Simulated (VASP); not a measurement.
# Ba2Be (Fm-3m) in VASP: further runs

Ba2Be is run at these levels: PBE; tasks: relaxation of cell and atoms, single point.

All numbers are computed with VASP 6.6.1; they aren't measurements. Logs are shortened: lines on timing, memory, paths and dates and some standing lists are left out, and cuts for length are marked.

### Step 1. The cell of the first run

Symmetry: Fm-3m, No. 225, cubic system. The conventional cell has a = 7.197 Å, b = 7.197 Å, c = 7.197 Å, α = 90.00°, β = 90.00°, γ = 90.00°. Within 4.1 Å of Ba (site symmetry -43m) lie 4 Be at 3.12 Å and 6 Ba at 3.60 Å. Be (site symmetry m-3m) has 8 Ba at 3.12 Å within 4.1 Å.

The cell was generated, and may not be a known phase.

### Step 2. Relaxation of cell and atoms, PBE

File INCAR:

```
ALGO = Normal
EDIFF = 1E-7
EDIFFG = -0.04
ENCUT = 600
GGA = PE
GGA_COMPAT = False
IBRION = 2
ISIF = 3
ISMEAR = 0
LASPH = True
LCHARG = False
LREAL = False
LWAVE = False
NELM = 120
NELMIN = 4
NSW = 90
PREC = Accurate
SIGMA = 0.1
```

File KPOINTS:

```
k-points
0
Gamma
  4 4 4
```

File POSCAR:

```
Ba2Be
1.0
    0.0000000000      3.5986948000      3.5986948000
    3.5986948000      0.0000000000      3.5986948000
    3.5986948000      3.5986948000      0.0000000000
Ba Be
2 1
Direct
    0.2500000000      0.2500000000      0.2500000000
    0.7500000000      0.7500000000      0.7500000000
    0.5000000000      0.5000000000      0.5000000000
```

Potentials or basis: VASP PAW PBE potentials, release 64 (Ba_sv, Be).

On the command line:

```sh
$ cat potpaw_PBE.64/Ba_sv/POTCAR potpaw_PBE.64/Be/POTCAR > POTCAR
$ mpirun -np 1 vasp_std > vasp.out
```

OUTCAR:

```text
EDIFF = 1E-7
   EDIFFG = -0.04
   ENCUT = 600
   GGA = PE
   IBRION = 2
   ISIF = 3
   ISMEAR = 0
   LASPH = True
   LREAL = False
   NELM = 120
   NELMIN = 4
   NSW = 90
   PREC = Accurate

 ion  position               nearest neighbor table
   1  0.250  0.250  0.250-   3 3.12   3 3.12   3 3.12   3 3.12   2 3.60   2 3.60   2 3.60   2 3.60
                             2 3.60   2 3.60
   2  0.750  0.750  0.750-   3 3.12   3 3.12   3 3.12   3 3.12   1 3.60   1 3.60   1 3.60   1 3.60
                             1 3.60   1 3.60
   3  0.500  0.500  0.500-   1 3.12   1 3.12   1 3.12   2 3.12   2 3.12   2 3.12   2 3.12   1 3.12

  LATTYP: Found a face centered cubic cell.
 ALAT       =     7.1973896000

  Lattice vectors:

 A1 = (   0.0000000000,   3.5986948000,   3.5986948000)
 A2 = (   3.5986948000,   0.0000000000,   3.5986948000)
 A3 = (   3.5986948000,   3.5986948000,   0.0000000000)

Analysis of symmetry for initial positions (statically):
=====================================================================
 Subroutine PRICEL returns:
 Original cell was already a primitive cell.

 Routine SETGRP: Setting up the symmetry group for a
 face centered cubic supercell.

 Subroutine GETGRP returns: Found 48 space group operations
 (whereof 48 operations were pure point group operations)
 out of a pool of 48 trial point group operations.

The static configuration has the point symmetry O_h .

Analysis of symmetry for dynamics (positions and initial velocities):
=====================================================================
 Subroutine PRICEL returns:
 Original cell was already a primitive cell.

 Routine SETGRP: Setting up the symmetry group for a
 face centered cubic supercell.

 Subroutine GETGRP returns: Found 48 space group operations
 (whereof 48 operations were pure point group operations)
 out of a pool of 48 trial point group operations.

The dynamic configuration has the point symmetry O_h .

 Subroutine INISYM returns: Found 48 space group operations
 (whereof 48 operations are pure point group operations),
 and found     1 'primitive' translations

----------------------------------------------------------------------------------------

                                     Primitive cell

  volume of cell :      93.2105

  direct lattice vectors                    reciprocal lattice vectors
     0.000000000  3.598694800  3.598694800    -0.138939262  0.138939262  0.138939262
     3.598694800  0.000000000  3.598694800     0.138939262 -0.138939262  0.138939262
     3.598694800  3.598694800  0.000000000     0.138939262  0.138939262 -0.138939262

  length of vectors
     5.089322993  5.089322993  5.089322993     0.240649861  0.240649861  0.240649861

  position of ions in fractional coordinates (direct lattice)
     0.250000000  0.250000000  0.250000000
     0.750000000  0.750000000  0.750000000
     0.500000000  0.500000000  0.500000000

  ion indices of the primitive-cell ions
   primitive index   ion index
                 1           1
                 2           2
                 3           3

----------------------------------------------------------------------------------------

 KPOINTS: k-points

Automatic generation of k-mesh.
 Grid dimensions read from file:
 generate k-points for:    4    4    4

 Generating k-lattice:

  Cartesian coordinates                     Fractional coordinates (reciprocal lattice)
    -0.034734816  0.034734816  0.034734816     0.250000000  0.000000000  0.000000000
     0.034734816 -0.034734816  0.034734816     0.000000000  0.250000000  0.000000000
     0.034734816  0.034734816 -0.034734816     0.000000000  0.000000000  0.250000000

  Length of vectors
     0.060162465  0.060162465  0.060162465

  Shift w.r.t. Gamma in fractional coordinates (k-lattice)
     0.000000000  0.000000000  0.000000000

 Subroutine IBZKPT returns following result:
 ===========================================

 Found      8 irreducible k-points:

 Following reciprocal coordinates:
            Coordinates               Weight
  0.000000  0.000000  0.000000      1.000000
  0.250000  0.000000  0.000000      8.000000
  0.500000  0.000000  0.000000      4.000000
  0.250000  0.250000  0.000000      6.000000
  0.500000  0.250000  0.000000     24.000000
 -0.250000  0.250000  0.000000     12.000000
  0.500000  0.500000  0.000000      3.000000
 -0.250000  0.500000  0.250000      6.000000
   k-points           NKPTS =      8   k-points in BZ     NKDIM =      8   number of bands    NBANDS=     15
   number of dos      NEDOS =    301   number of ions     NIONS =      3
   total plane-waves  NPLWV =  74088
   dimension x,y,z NGX =    42 NGY =   42 NGZ =   42
   dimension x,y,z NGXF=    84 NGYF=   84 NGZF=   84
   ions per type =               2   1
   NGX,Y,Z   is equivalent  to a cutoff of  13.72, 13.72, 13.72 a.u.
   NGXF,Y,Z  is equivalent  to a cutoff of  27.44, 27.44, 27.44 a.u.
 SYSTEM =  unknown system
   PREC   = accura    normal or accurate (medium, high low for compatibility)
   ISTART =      0    job   : 0-new  1-cont  2-samecut
   ICHARG =      2    charge: 1-file 2-atom 10-const
   ISPIN  =      1    spin polarized calculation?
   LNONCOLLINEAR =      F non collinear calculations
   LSORBIT =      F    spin-orbit coupling
   LASPH  =      T    aspherical Exc in radial PAW
   ENCUT  =  600.0 eV  44.10 Ry    6.64 a.u.  10.16 10.16 10.16*2*pi/ulx,y,z
   NELM   =    120;   NELMIN=  4; NELMDL= -5     # of ELM steps
   EDIFF  = 0.1E-06   stopping-criterion for ELM
   LREAL  =      F    real-space projection
   EDIFFG = -.4E-01   stopping-criterion for IOM
   NSW    =     90    number of steps for IOM
   IBRION =      2    ionic relax: 0-MD 1-quasi-New 2-CG
   NFREE  =      1    steps in history (QN), initial steepest desc. (CG)
   ISIF   =      3    stress and relaxation
   ISYM   =      2    0-nonsym 1-usesym 2-fastsym
   POTIM  = 0.5000    time-step for ionic-motion
   TEBEG  =    0.0;   TEEND  =   0.0 temperature during run
   PSTRESS=    0.0 pullay stress
   NELECT =      22.0000    total number of electrons
   NUPDOWN=      -1.0000    fix difference up-down
   EMIN   =  10.00;   EMAX   =-10.00  energy-range for DOS
   EFERMI =   0.00;   METHOD = LEGACY
   ISMEAR =     0;   SIGMA  =   0.10  broadening in eV -4-tet -1-fermi 0-gaus
   EFERMI_NEDOS =   21; number of points for ismear=-14 and -15
   IALGO  =     38    algorithm
   IMIX   =      4    mixing-type and parameters
     AMIX     =   0.40;   BMIX     =  1.00
     AMIX_MAG =   1.60;   BMIX_MAG =  1.00
  volume/ion in A,a.u.               =      31.07       209.67
  Fermi-wavevector in a.u.,A,eV,Ry     =   1.011721  1.911875 13.926639  1.023579
  Thomas-Fermi vector in A             =   2.144787
   LORBIT       =      0    0 simple, 1 ext, 2 COOP (PROOUT), +10 PAW based schemes
   GGA     = PE    functional components
   LHFCALC =     F    Hartree Fock is set to
   AEXX    =    0.0000 exact exchange contribution
   IVDW    =     0    specifies the selected vdW correction
   LEPSILON=     F    determine dielectric tensor
   LRPA    =     F    only Hartree local field effects (RPA)
 conjugate gradient relaxation of ions
 non-spin polarized calculation
 Gauss-broadening in eV      SIGMA  =   0.10
  energy-cutoff  :      600.00
  volume of cell :       93.21
 maximum number of plane-waves:      3138
 NGX is ok and might be reduce to    42

--------------------------------------- Ionic step        1  -------------------------------------------

 number of electron      22.0000000 magnetization

 Free energy of the ion-electron system (eV)
  ---------------------------------------------------
  ext. energy  EPLUGINS =         0.00000000
  ---------------------------------------------------
  free energy    TOTEN  =        -5.59108715 eV

  energy without entropy =       -5.57601188  energy(sigma->0) =       -5.58354951

 E-fermi :   3.3615     XC(G=0):  -8.9457

 val. band max:        3.3209106504   @ k =   0.5000   0.0000   0.0000
 cond. band min:       3.4166732067   @ k =  -0.2500   0.2500   0.0000
 fundamental gap:      0.0957625563
 Fermi energy:         3.3614698934

 k-point     1 :       0.0000    0.0000    0.0000
  band No.  band energies     occupation
      1     -25.0678      2.00000
      2     -24.5665      2.00000
      3     -10.6202      2.00000
      4     -10.6202      2.00000
      5     -10.6202      2.00000
      6      -9.5757      2.00000
      7      -9.5757      2.00000
      8      -9.5757      2.00000
      9      -0.7344      2.00000
     10       1.8172      2.00000
     11       1.8172      2.00000
     12       1.8172      2.00000
     13       3.2970      1.63816
     14       3.2970      1.63816
     15       5.6922      0.00000

 k-point     2 :       0.2500    0.0000    0.0000
  band No.  band energies     occupation
      1     -24.9939      2.00000
      2     -24.6392      2.00000
      3     -10.5506      2.00000
      4     -10.5034      2.00000
      5     -10.5034      2.00000
      6      -9.8400      2.00000
      7      -9.7719      2.00000
      8      -9.7719      2.00000
      9      -0.0217      2.00000
     10       1.9653      2.00000
     11       2.3840      2.00000
     12       2.3840      2.00000
     13       4.0291      0.00000
     14       4.0291      0.00000
     15       6.4360      0.00000
[... 193 lines left out ...]
 VOLUME and BASIS-vectors are now :
 -----------------------------------------------------------------------------
  energy-cutoff  :      600.00
  volume of cell :      129.42
      direct lattice vectors                 reciprocal lattice vectors
     0.000000000  4.014749127  4.014749127    -0.124540783  0.124540783  0.124540783
     4.014749127  0.000000000  4.014749127     0.124540783 -0.124540783  0.124540783
     4.014749127  4.014749127  0.000000000     0.124540783  0.124540783 -0.124540783

 POSITION                                       TOTAL-FORCE (eV/Angst)
 -----------------------------------------------------------------------------------
      2.00737      2.00737      2.00737        -0.000000     -0.000000      0.000000
      6.02212      6.02212      6.02212         0.000000      0.000000     -0.000000
      4.01475      4.01475      4.01475         0.000000     -0.000000     -0.000000
 -----------------------------------------------------------------------------------
    total drift:                               -0.000000     -0.000000     -0.000000

  FREE ENERGIE OF THE ION-ELECTRON SYSTEM (eV)
  ---------------------------------------------------
  free  energy   TOTEN  =        -6.1286203373 eV

  energy  without entropy=       -6.0840582826  energy(sigma->0) =       -6.10633931

--------------------------------------- Ionic step        4  -------------------------------------------

 number of electron      21.9999999 magnetization

 Free energy of the ion-electron system (eV)
  ---------------------------------------------------
  ext. energy  EPLUGINS =         0.00000000
  ---------------------------------------------------
  free energy    TOTEN  =        -6.13528751 eV

  energy without entropy =       -6.09817944  energy(sigma->0) =       -6.11673347

 E-fermi :   1.9899     XC(G=0):  -7.8753

 val. band max:        1.9293199534   @ k =  -0.2500   0.2500   0.0000
 cond. band min:       2.0621888200   @ k =   0.5000   0.2500   0.0000
 fundamental gap:      0.1328688665
 Fermi energy:         1.9898572346

 k-point     1 :       0.0000    0.0000    0.0000
  band No.  band energies     occupation
      1     -26.6101      2.00000
      2     -26.4438      2.00000
      3     -11.9879      2.00000
      4     -11.9879      2.00000
      5     -11.9879      2.00000
      6     -11.4917      2.00000
      7     -11.4917      2.00000
      8     -11.4917      2.00000
      9      -1.8505      2.00000
     10       1.1456      2.00000
     11       1.1456      2.00000
     12       1.1456      2.00000
     13       2.3242      0.00000
     14       2.3242      0.00000
     15       3.8565      0.00000

 k-point     2 :       0.2500    0.0000    0.0000
  band No.  band energies     occupation
      1     -26.5853      2.00000
      2     -26.4677      2.00000
      3     -11.9438      2.00000
      4     -11.9255      2.00000
      5     -11.9255      2.00000
      6     -11.5996      2.00000
      7     -11.5756      2.00000
      8     -11.5756      2.00000
      9      -1.3532      2.00000
     10       0.9791      2.00000
     11       1.5260      2.00000
     12       1.5260      2.00000
     13       2.7708      0.00000
     14       2.7708      0.00000
     15       4.6755      0.00000
[... 119 lines left out ...]
 VOLUME and BASIS-vectors are now :
 -----------------------------------------------------------------------------
  energy-cutoff  :      600.00
  volume of cell :      125.39
      direct lattice vectors                 reciprocal lattice vectors
     0.000000000  3.972578440  3.972578440    -0.125862839  0.125862839  0.125862839
     3.972578440  0.000000000  3.972578440     0.125862839 -0.125862839  0.125862839
     3.972578440  3.972578440  0.000000000     0.125862839  0.125862839 -0.125862839

 POSITION                                       TOTAL-FORCE (eV/Angst)
 -----------------------------------------------------------------------------------
      1.98629      1.98629      1.98629         0.000000     -0.000000      0.000000
      5.95887      5.95887      5.95887        -0.000000     -0.000000      0.000000
      3.97258      3.97258      3.97258         0.000000      0.000000     -0.000000
 -----------------------------------------------------------------------------------
    total drift:                               -0.000000     -0.000000     -0.000000

  FREE ENERGIE OF THE ION-ELECTRON SYSTEM (eV)
  ---------------------------------------------------
  free  energy   TOTEN  =        -6.1352875070 eV

  energy  without entropy=       -6.0981794355  energy(sigma->0) =       -6.11673347

 reached required accuracy - stopping structural energy minimisation
```

It took 81 s on 1 thread of Intel Xeon 8481C, shared host; peak memory 0.27 GiB.

Results:

```
Free energy                           : -6.1353 eV
Relaxed volume                        : 41.80 Å³/atom
Relaxed cell                          : a = 5.618 Å, b = 5.618 Å, c = 5.618 Å, α = 60.00°, β = 60.00°, γ = 60.00°
Space group after relaxing (to 0.1 Å) : Fm-3m (No. 225)
Energy gained by relaxing             : 181.4 meV/atom
Ionic steps                           : 4
Pressure after relaxing               : -0.1 GPa
Band gap on the k mesh                : zero (bands 11 and 12 overlap by 0.96 eV)
```

Step by step:
| step | energy change (eV) | largest force (eV/Å) | pressure (GPa) | volume (Å³) |
| --- | --- | --- | --- | --- |
| 1 | 0.0000 | 0.0000 | 7.10 | 93.21 |
| 2 | -0.4942 | 0.0000 | 1.58 | 113.06 |
| 3 | -0.5375 | 0.0000 | -0.43 | 129.42 |
| 4 | -0.5442 | 0.0000 | -0.09 | 125.39 |

Final structure:
```cif
data_structure
_symmetry_space_group_name_H-M 'P 1'
_symmetry_Int_Tables_number 1
_cell_length_a 5.6181
_cell_length_b 5.6181
_cell_length_c 5.6181
_cell_angle_alpha 60.000
_cell_angle_beta 60.000
_cell_angle_gamma 60.000
_cell_volume 125.39
loop_
_atom_site_label
_atom_site_type_symbol
_atom_site_fract_x
_atom_site_fract_y
_atom_site_fract_z
_atom_site_occupancy
Ba1 Ba 0.25000 0.25000 0.25000 1
Ba2 Ba 0.75000 0.75000 0.75000 1
Be1 Be 0.50000 0.50000 0.50000 1
```

Caveat: the k points lie up to 0.34 Å⁻¹ apart in the final cell, too coarse for converged energies and pressures of a metal; the volume moved by over 15 % at a fixed basis, so the end points are rough; spin-orbit coupling is left out, which moves the levels of the heavy elements.

### Step 3. Single point, PBE

This run uses another cell than the first one, of 40.65 Å³/atom.

File INCAR:

```
SYSTEM = Ba2Be
ALGO = Normal ; EDIFF = 1E-6
ENCUT = 600 ; GGA = PE
GGA_COMPAT = .False. ; ISIF = 2
ISMEAR = 0 ; LASPH = .True.
LCHARG = .False. ; LREAL = .False.
LWAVE = .False. ; NBANDS = 18
NELM = 120 ; PREC = Accurate
SIGMA = 0.1
```

File KPOINTS:

```
k-points
0
Gamma
  4 4 4
  0 0 0
```

File POSCAR:

```
Ba2Be
1.0
    0.0000000000      3.9360791442      3.9360791442
    3.9360791442      0.0000000000      3.9360791442
    3.9360791442      3.9360791442      0.0000000000
Ba Be
2 1
Direct
    0.2500000000      0.2500000000      0.2500000000
    0.7500000000      0.7500000000      0.7500000000
    0.5000000000      0.5000000000      0.5000000000
```

Potentials or basis: VASP PAW PBE potentials, release 64 (Ba_sv, Be).

On the command line:

```sh
$ cat potpaw_PBE.64/Ba_sv/POTCAR potpaw_PBE.64/Be/POTCAR > POTCAR
$ mpirun -np 1 vasp_std > vasp.out
```

Run time: 58 s. Hardware: 1 thread of AMD EPYC 7R43 (Zen 3), shared host; peak memory 0.28 GiB.

It converged, with:

```
Free energy            : -6.1343 eV
Pressure               : 0.3 GPa
Band gap on the k mesh : zero (bands 11 and 12 overlap by 1.03 eV)
```

Levels at points of the mesh, in eV from the Fermi level:
```
           k point  band 10  band 11  band 12  band 13  band 14  band 15
(0.00, 0.00, 0.00)    -0.90    -0.90    -0.90     0.31     0.31     1.92
(0.50, 0.00, 0.00)    -0.86     0.09     0.09     1.62     1.62     1.89
(0.50, 0.50, 0.00)    -1.37     0.14     0.95     0.95     0.97     1.01
```

Caveat: spin-orbit coupling is left out, which moves the levels of the heavy elements.

The gap in the log of VASP goes by the Fermi energy; the results here count the filled bands.